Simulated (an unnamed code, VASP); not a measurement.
One calculation of Pd2Au, two programs

```xyz
6
Lattice="3.8459 0.0000 0.0000 0.0000 3.8459 0.0000 0.0000 0.0000 5.8681" Properties=species:S:1:pos:R:3 pbc="T T T"
Pd    0.0000    0.0000    0.0000
Pd    1.9230    1.9230    0.0000
Pd    0.0000    1.9230    1.5844
Pd    1.9230    0.0000    4.2837
Au    0.0000    1.9230    4.1077
Au    1.9230    0.0000    1.7604
```

Alike in both runs: task relaxation of cell and atoms; functional PBE; k mesh 4 × 4 × 4; occupations gaussian, width 0.1 eV; no spin polarisation.

|  | VASP | unnamed code |
| --- | --- | --- |
| version | VASP 6.6.1 | unnamed code |
| potentials or method | VASP PAW PBE potentials, release 64 (Pd, Au), cutoff 600 eV | scalar-relativistic, plane waves, PAW |
| valence electrons in the cell | 62 | 110 |

```csv
,VASP,unnamed code,unnamed code less VASP
"gap on the k mesh at the Fermi level, each at its own relaxed structure (eV)",none,none,-
relaxed volume (Å³/atom),17.21,17.23,+0.021
relaxed cell length with the largest relative difference (Å),3.874,3.877,+0.0030
```

A gap of «none» marks a metal or a gap that the smearing closes. VASP's potentials hold 62 valence electrons a cell and the unnamed code's 110, so a difference there can come from the potentials and not from the codes.

The k mesh is coarse, so the values compare programs but aren't converged. Spin-orbit coupling is off throughout. Noted on VASP's run: the volume moved by over 15 %.

Cost of the runs:

- unnamed code: 52 s of wall time on 1 thread of an Arm Neoverse V2, started by `dft run input.yaml --threads 1 --pin off --max-ram 2560MiB --backend cpu --events-out ev --progress --plain --runs-dir out`.

Each run was timed once on a host shared with other jobs, which can slow it. The unnamed code's time covers its whole relaxation, of 10 steps. The unnamed code was a development build.
